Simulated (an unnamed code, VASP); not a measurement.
# Mn: VASP beside the unnamed code

File INCAR:

```
SYSTEM = Mn
ALGO = Normal
EDIFF = 1E-6
ENCUT = 400
GGA = PE
GGA_COMPAT = .FALSE.
ISIF = 2
ISMEAR = -1
ISPIN = 2
LASPH = .TRUE.
LCHARG = .TRUE.
LELF = .TRUE.
LMAXMIX = 4
LORBIT = 11
LREAL = .FALSE.
LVHAR = .TRUE.
LWAVE = .FALSE.
MAGMOM = 5.51
NBANDS = 16
NELM = 200
PREC = Accurate
SIGMA = 0.1
```

KPOINTS

```
k-points
0
G
  1 1 1
  0 0 0
```

File POSCAR:

```
Mn
1.0
    8.5000000000      0.0000000000      0.0000000000
    0.0000000000      8.5000000000      0.0000000000
    0.0000000000      0.0000000000      8.5000000000
Mn
1
Direct
    0.0000000000      0.0000000000      0.0000000000
```

Input for the unnamed code:

```yaml
crystal:
  lattice:
    - [8.5, 0, 0]
    - [0, 8.5, 0]
    - [0, 0, 8.5]
  atoms:
    - { symbol: Mn, position: [0, 0, 0] }
kpoints:
  mp_grid: { grid: [1, 1, 1], shift: [0, 0, 0] }
hamiltonian:
  xc: pbe
  pseudopotentials: { kind: nc }
scf:
  occupations: { method: fermi_dirac }
  algorithm: direct_min
magnetization:
  spin_polarized: true
```

Alike in both runs: task single point; functional PBE; k mesh 1 × 1 × 1; collinear spin.

|  | VASP | unnamed code |
| --- | --- | --- |
| version | VASP 6.6.1 | unnamed-code development build |
| potentials or method | VASP PAW PBE potentials, release 64 (Mn_pv) | scalar-relativistic |
| plane-wave cutoff (eV) | 400 | 1306 |
| occupations | fermi-dirac, width 0.1 eV | fermi-dirac |

```tsv
	VASP	unnamed code	unnamed code less VASP
net moment per atom (μB)	5.00	5.00	0.000
size of the moment on the site where the two differ most (μB)	4.66	5.01	+0.352
```

Site moments also hang on the region over which each program counts them. The unnamed code's warnings: negative dielectric reading.
